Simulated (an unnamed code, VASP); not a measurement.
# Two plane-wave programs on Mg3Cd2O5

```
CELL_PARAMETERS angstrom
0.05764 -3.12120 -0.00651
3.30877 -0.05764 0.02065
-1.61024 1.61242 10.88922
ATOMIC_POSITIONS crystal
Mg 0.90903 0.90808 0.83718
Mg 0.51708 0.50620 0.99036
Mg 0.03849 0.06761 0.16903
Cd 0.68677 0.69242 0.39543
Cd 0.28181 0.29843 0.60279
O 0.98006 0.02579 0.98685
O 0.62758 0.58950 0.18778
O 0.19365 0.22934 0.37968
O 0.84829 0.82497 0.63192
O 0.41725 0.35765 0.81898
```

Change from the starting cell: cell x1, atoms moved at random (sigma 0.1 Å) and cell strained at random (1.5 %), then relaxed without symmetry.

Alike in both runs: task relaxation of cell and atoms; functional PBE; k mesh 4 × 4 × 4; occupations gaussian, width 0.1 eV; no spin polarisation.

```csv
,VASP,unnamed code
version,VASP 6.6.1,unnamed code
potentials or method,"VASP PAW PBE potentials, release 64 (Mg, Cd, O)","scalar-relativistic, plane waves, PAW"
plane-wave cutoff (eV),600,420
valence electrons in the cell,60,100
```

```tsv
	VASP	unnamed code	unnamed code less VASP
gap on the k mesh at the Fermi level, each at its own relaxed structure (eV)	0.81	0.82	+0.006
relaxed volume (Å³/atom)	11.48	11.45	-0.028
relaxed length of the cell vector where the two differ most in proportion (Å)	3.198	3.192	-0.0059
```

VASP's potentials hold 60 valence electrons a cell and the unnamed code's 100, so a difference there can come from the potentials and not from the codes.

The k mesh is coarse, so the values compare programs but aren't converged.

How long it took:

- unnamed code: 38 s of wall time on 4 threads of an Intel Xeon 6975P-C (Granite Rapids), started by `dft run input.yaml --threads 4 --pin off --max-ram 8192MiB --backend cpu --events-out ev --progress --plain --runs-dir out`.

Each time is that of a single run on a shared host, so it is rough. The unnamed code's time covers its whole relaxation, of 9 steps. The unnamed code was a development build. These times show the scale of the cost.
